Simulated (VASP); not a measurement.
# LiF (Fm-3m) in VASP: elastic constants with PBE

Aim: the elastic constants of LiF with PBE.

All numbers are computed with VASP 6.6.1; they aren't measurements. Logs are shortened: lines on timing, memory, paths and dates and some standing lists are left out, and cuts for length are marked.

## (1) The cell of the first run

It takes space group Fm-3m (No. 225, cubic). The conventional cell has a = 4.068 Å, b = 4.068 Å, c = 4.068 Å, α = 90.00°, β = 90.00°, γ = 90.00°. Li (site symmetry m-3m) has 6 F at 2.03 Å within 2.7 Å. F (site symmetry m-3m) has 6 Li at 2.03 Å within 2.7 Å.

## (2) Elastic constants, PBE

INCAR

```
ALGO = Normal
EDIFF = 1E-8
ENCUT = 600
GGA = PE
IBRION = 6
ISIF = 3
ISMEAR = 0
LASPH = T
LCHARG = F
LREAL = F
LWAVE = F
NELM = 80
NFREE = 2
NSW = 1
POTIM = 0.015
PREC = Accurate
SIGMA = 0.01
```

KPOINTS

```
k-points
0
Gamma
  12 12 12
```

POSCAR

```
LiF
1.0
    0.0000000000      2.0339591442      2.0339591442
    2.0339591442      0.0000000000      2.0339591442
    2.0339591442      2.0339591442      0.0000000000
Li F
1 1
Direct
    0.5000000000      0.5000000000      0.5000000000
    0.0000000000      0.0000000000      0.0000000000
```

Potentials or basis: VASP PAW PBE potentials, release 64 (Li_sv, F).

The run is started by

```console
$ cat potpaw_PBE.64/Li_sv/POTCAR potpaw_PBE.64/F/POTCAR > POTCAR
$ mpirun -np 1 vasp_std > vasp.out
```

OUTCAR:

```text
EDIFF = 1E-8
   ENCUT = 600
   GGA = PE
   IBRION = 6
   ISIF = 3
   ISMEAR = 0
   LASPH = T
   LREAL = F
   NELM = 80
   NFREE = 2
   NSW = 1
   POTIM = 0.015
   PREC = Accurate

 ion  position               nearest neighbor table
   1  0.500  0.500  0.500-   2 2.03   2 2.03   2 2.03   2 2.03   2 2.03   2 2.03
   2  0.000  0.000  0.000-   1 2.03   1 2.03   1 2.03   1 2.03   1 2.03   1 2.03

  LATTYP: Found a face centered cubic cell.
 ALAT       =     4.0679182884

  Lattice vectors:

 A1 = (   0.0000000000,   2.0339591442,   2.0339591442)
 A2 = (   2.0339591442,   0.0000000000,   2.0339591442)
 A3 = (   2.0339591442,   2.0339591442,   0.0000000000)

Analysis of symmetry for initial positions (statically):
=====================================================================
 Subroutine PRICEL returns:
 Original cell was already a primitive cell.

 Routine SETGRP: Setting up the symmetry group for a
 face centered cubic supercell.

 Subroutine GETGRP returns: Found 48 space group operations
 (whereof 48 operations were pure point group operations)
 out of a pool of 48 trial point group operations.

The static configuration has the point symmetry O_h .

Analysis of symmetry for dynamics (positions and initial velocities):
=====================================================================
 Subroutine PRICEL returns:
 Original cell was already a primitive cell.

 Routine SETGRP: Setting up the symmetry group for a
 face centered cubic supercell.

 Subroutine GETGRP returns: Found 48 space group operations
 (whereof 48 operations were pure point group operations)
 out of a pool of 48 trial point group operations.

The dynamic configuration has the point symmetry O_h .

 Subroutine INISYM returns: Found 48 space group operations
 (whereof 48 operations are pure point group operations),
 and found     1 'primitive' translations

----------------------------------------------------------------------------------------

                                     Primitive cell

  volume of cell :      16.8289

  direct lattice vectors                    reciprocal lattice vectors
     0.000000000  2.033959144  2.033959144    -0.245825980  0.245825980  0.245825980
     2.033959144  0.000000000  2.033959144     0.245825980 -0.245825980  0.245825980
     2.033959144  2.033959144  0.000000000     0.245825980  0.245825980 -0.245825980

  length of vectors
     2.876452607  2.876452607  2.876452607     0.425783087  0.425783087  0.425783087

  position of ions in fractional coordinates (direct lattice)
     0.500000000  0.500000000  0.500000000
     0.000000000  0.000000000  0.000000000

  ion indices of the primitive-cell ions
   primitive index   ion index
                 1           1
                 2           2

----------------------------------------------------------------------------------------

 KPOINTS: k-points

Automatic generation of k-mesh.
 Grid dimensions read from file:
 generate k-points for:   12   12   12

 Generating k-lattice:

  Cartesian coordinates                     Fractional coordinates (reciprocal lattice)
    -0.020485498  0.020485498  0.020485498     0.083333333  0.000000000  0.000000000
     0.020485498 -0.020485498  0.020485498     0.000000000  0.083333333  0.000000000
     0.020485498  0.020485498 -0.020485498     0.000000000  0.000000000  0.083333333

  Length of vectors
     0.035481924  0.035481924  0.035481924

  Shift w.r.t. Gamma in fractional coordinates (k-lattice)
     0.000000000  0.000000000  0.000000000

 Subroutine IBZKPT returns following result:
 ===========================================

 Found     72 irreducible k-points:

 Following reciprocal coordinates:
            Coordinates               Weight
  0.000000  0.000000  0.000000      1.000000
  0.083333  0.000000  0.000000      8.000000
  0.166667  0.000000  0.000000      8.000000
  0.250000  0.000000  0.000000      8.000000
  0.333333  0.000000  0.000000      8.000000
  0.416667  0.000000  0.000000      8.000000
[... 16 lines left out ...]
  0.500000  0.166667  0.000000     24.000000
 -0.416667  0.166667  0.000000     24.000000
[... 36 lines left out ...]
   IALGO  =     38    algorithm
   IMIX   =      4    mixing-type and parameters
     AMIX     =   0.40;   BMIX     =  1.00
     AMIX_MAG =   1.60;   BMIX_MAG =  1.00
  volume/ion in A,a.u.               =       8.41        56.78
  Fermi-wavevector in a.u.,A,eV,Ry     =   1.376330  2.600887 25.773306  1.894285
  Thomas-Fermi vector in A             =   2.501585
   LORBIT       =      0    0 simple, 1 ext, 2 COOP (PROOUT), +10 PAW based schemes
   GGA     = PE    functional components
   LHFCALC =     F    Hartree Fock is set to
   AEXX    =    0.0000 exact exchange contribution
   IVDW    =     0    specifies the selected vdW correction
   LEPSILON=     F    determine dielectric tensor
   LRPA    =     F    only Hartree local field effects (RPA)
 finite differences with symmetry
 non-spin polarized calculation
 Gauss-broadening in eV      SIGMA  =   0.01
  energy-cutoff  :      600.00
  volume of cell :       16.83
 maximum number of plane-waves:       588
   NGX = 11   NGY = 11   NGZ = 11

--------------------------------------- Ionic step        1  -------------------------------------------

 number of electron      10.0000000 magnetization

 number of electron       9.9999992 magnetization

 Free energy of the ion-electron system (eV)
  ---------------------------------------------------
  ext. energy  EPLUGINS =         0.00000000
  ---------------------------------------------------
  free energy    TOTEN  =        -9.64320773 eV

  energy without entropy =       -9.64320773  energy(sigma->0) =       -9.64320773

------------------------ aborting loop because EDIFF is reached ----------------------------------------

  FORCE on cell =-STRESS in cart. coord.  units (eV):
  Direction    XX          YY          ZZ          XY          YZ          ZX
  --------------------------------------------------------------------------------------
  -------------------------------------------------------------------------------------
  Total       -0.0777739     -0.0777739     -0.0777739      0.0000000      0.0000000     -0.0000000
  in kB       -7.4043650     -7.4043650     -7.4043650      0.0000000      0.0000000     -0.0000000
  external PRESSURE =      -7.4043650 kB  Pullay stress =       0.0000000 kB
[... 89 lines left out ...]
  FREE ENERGIE OF THE ION-ELECTRON SYSTEM (eV)
  ---------------------------------------------------
  free  energy   TOTEN  =        -9.6430302412 eV

  energy  without entropy=       -9.6430302412  energy(sigma->0) =       -9.64303024

[... ionic steps 4 to 14 ...]

--------------------------------------- Ionic step       15  -------------------------------------------

 number of electron       9.9999993 magnetization

------------------------ aborting loop because EDIFF is reached ----------------------------------------
[... 67 lines left out ...]
--------------------------------------- Ionic step       17  -------------------------------------------

 number of electron       9.9999996 magnetization

 Free energy of the ion-electron system (eV)
  ---------------------------------------------------
  ext. energy  EPLUGINS =         0.00000000
  ---------------------------------------------------
  free energy    TOTEN  =        -9.64305485 eV

  energy without entropy =       -9.64305485  energy(sigma->0) =       -9.64305485

 E-fermi :  -1.0806     XC(G=0):  -9.8399

 val. band max:       -1.1974246275   @ k =   0.0000   0.0000   0.0000
 cond. band min:       7.6324614236   @ k =   0.0000   0.0000   0.0000
 fundamental gap:      8.8298860511
 Fermi energy:        -1.0806289769

 k-point     1 :       0.0000    0.0000    0.0000
  band No.  band energies     occupation
      1     -42.1813      2.00000
      2     -21.0920      2.00000
      3      -1.1978      2.00000
      4      -1.1974      2.00000
      5      -1.1974      2.00000
      6       7.6325      0.00000
      7      22.3626      0.00000
      8      22.3626      0.00000
      9      22.3832      0.00000
[... 265 lines left out ...]
 k-point    24 :      -0.4167    0.1667    0.0000
  band No.  band energies     occupation
      1     -42.1259      2.00000
      2     -20.6149      2.00000
      3      -3.4861      2.00000
      4      -2.0812      2.00000
      5      -1.5328      2.00000
      6      10.4738      0.00000
      7      14.5252      0.00000
      8      17.5293      0.00000
      9      17.7158      0.00000

 [... further k-points ...]

------------------------ aborting loop because EDIFF is reached ----------------------------------------

  FORCE on cell =-STRESS in cart. coord.  units (eV):
  Direction    XX          YY          ZZ          XY          YZ          ZX
  --------------------------------------------------------------------------------------
  -------------------------------------------------------------------------------------
  Total       -0.0745571     -0.0779939     -0.0779939      0.0000000      0.0000000      0.0000000
  in kB       -7.0981159     -7.4253102     -7.4253102      0.0000000      0.0000000      0.0000000
  external PRESSURE =      -7.3162454 kB  Pullay stress =       0.0000000 kB
[... 17 lines left out ...]
  FREE ENERGIE OF THE ION-ELECTRON SYSTEM (eV)
  ---------------------------------------------------
  free  energy   TOTEN  =        -9.6430548483 eV

  energy  without entropy=       -9.6430548483  energy(sigma->0) =       -9.64305485

 INTERNAL STRAIN TENSORS FROM STRAINED CELLS
 ============================================

 INTERNAL STRAIN TENSOR FOR ION    1 for displacements in x,y,z  (eV/Angst):
          X           Y           Z          XY          YZ          ZX
  --------------------------------------------------------------------------------
  x     0.00000     0.00000     0.00000     0.00000    -0.00000     0.00000
  y     0.00000     0.00000    -0.00000    -0.00000     0.00000     0.00000
  z    -0.00000     0.00000    -0.00000     0.00000    -0.00000     0.00000

 INTERNAL STRAIN TENSORS FROM DISPLACED ATOMS
 ============================================

 INTERNAL STRAIN TENSOR FOR ION    1 for displacements in x,y,z  (eV/Angst):
          X           Y           Z          XY          YZ          ZX
  --------------------------------------------------------------------------------
  x     0.00000     0.00000     0.00000     0.00000     0.00000     0.00000
  y     0.00000     0.00000     0.00000     0.00000     0.00000     0.00000
  z     0.00000     0.00000     0.00000     0.00000     0.00000     0.00000

 INTERNAL STRAIN TENSOR FOR ION    2 for displacements in x,y,z  (eV/Angst):
          X           Y           Z          XY          YZ          ZX
  --------------------------------------------------------------------------------
  x     0.00000     0.00000     0.00000     0.00000     0.00000     0.00000
  y     0.00000     0.00000     0.00000     0.00000     0.00000     0.00000
  z     0.00000     0.00000     0.00000     0.00000     0.00000     0.00000

 Eigenvectors and eigenvalues of the dynamical matrix
 ----------------------------------------------------

   1 f  =    8.160639 THz    51.274810 2PiTHz  272.209630 cm-1    33.749678 meV
             X         Y         Z           dx          dy          dz
      2.033959  2.033959  2.033959    -0.855932    0.000000    0.000000
      0.000000  0.000000  0.000000     0.517089    0.000000    0.000000
[... 21 lines left out ...]
   6 f/i=    0.019813 THz     0.124487 2PiTHz    0.660883 cm-1     0.081939 meV
             X         Y         Z           dx          dy          dz
      2.033959  2.033959  2.033959     0.000000   -0.156800   -0.492742
      0.000000  0.000000  0.000000     0.000000   -0.259550   -0.815631

--------------------------------------------------------------------------------------------------------

 ELASTIC MODULI CONTR FROM IONIC RELAXATION (kBar)
 Direction    XX          YY          ZZ          XY          YZ          ZX
 --------------------------------------------------------------------------------
 XX           0.0000      0.0000      0.0000      0.0000      0.0000      0.0000
 YY           0.0000      0.0000      0.0000      0.0000      0.0000      0.0000
 ZZ           0.0000      0.0000      0.0000      0.0000      0.0000      0.0000
 XY           0.0000      0.0000      0.0000      0.0000      0.0000      0.0000
 YZ           0.0000      0.0000      0.0000      0.0000      0.0000      0.0000
 ZX           0.0000      0.0000      0.0000      0.0000      0.0000      0.0000
 --------------------------------------------------------------------------------

 TOTAL ELASTIC MODULI (kBar)
 Direction    XX          YY          ZZ          XY          YZ          ZX
 --------------------------------------------------------------------------------
 XX        1068.6859    439.4019    439.4019     -0.0000     -0.0000      0.0000
 YY         439.4019   1068.6859    439.4019      0.0000     -0.0000      0.0000
 ZZ         439.4019    439.4019   1068.6859     -0.0000      0.0000      0.0000
 XY          -0.0000      0.0000     -0.0000    594.8025      0.0000      0.0000
 YZ          -0.0000     -0.0000      0.0000      0.0000    594.8025      0.0000
 ZX           0.0000      0.0000      0.0000      0.0000      0.0000    594.8025
 --------------------------------------------------------------------------------
```

It took 8.6 min on 1 thread of Intel Xeon 8259CL, shared host; peak memory 0.28 GiB.

Results:

```
Elastic constants C11, C12, C44                         : 106, 43, 59 GPa
Voigt bulk modulus                                      : 64 GPa
Highest phonon frequency at Γ, LO-TO splitting left out : 272 cm⁻¹
```

Phonon frequencies in cm⁻¹ (negative: imaginary):
```
              q point           frequencies
(0.000, 0.000, 0.000)  -1 -1 -1 272 272 272
```

Elastic tensor in Voigt notation (GPa, in the Cartesian axes of the cell as first typed):
```
106  43  43   0   0   0
 43 106  43   0   0   0
 43  43 106   0   0   0
  0   0   0  59   0   0
  0   0   0   0  59   0
  0   0   0   0   0  59
```

Clamped-ion elastic tensor (GPa):
```
106  43  43   0   0   0
 43 106  43   0   0   0
 43  43 106   0   0   0
  0   0   0  59   0   0
  0   0   0   0  59   0
  0   0   0   0   0  59
```

Note on the elastic constants: the cell is under a tension of 0.74 GPa (a pressure of −0.74 GPa), the mean of the first three numbers on the first "in kB" line of OUTCAR. VASP's IBRION = 6 tables leave the pressure out of the nine constants of the upper-left block (C11, C12, …, C33). This is a convention, and it matters only for a stressed cell: the moduli and the test of stability need the slopes of stress against strain, which include it. So 0.74 GPa was taken from those nine, and the others, such as C44, are unchanged. That makes C11 106 GPa in place of 107, and the Voigt bulk modulus 64 GPa in place of 65. The table in the OUTCAR excerpt is as VASP printed it.

Caveat: the cutoff is under 1.25 times the usual one of these potentials, so pressure, stress and relaxed cells hold a basis-set (Pulay) error.
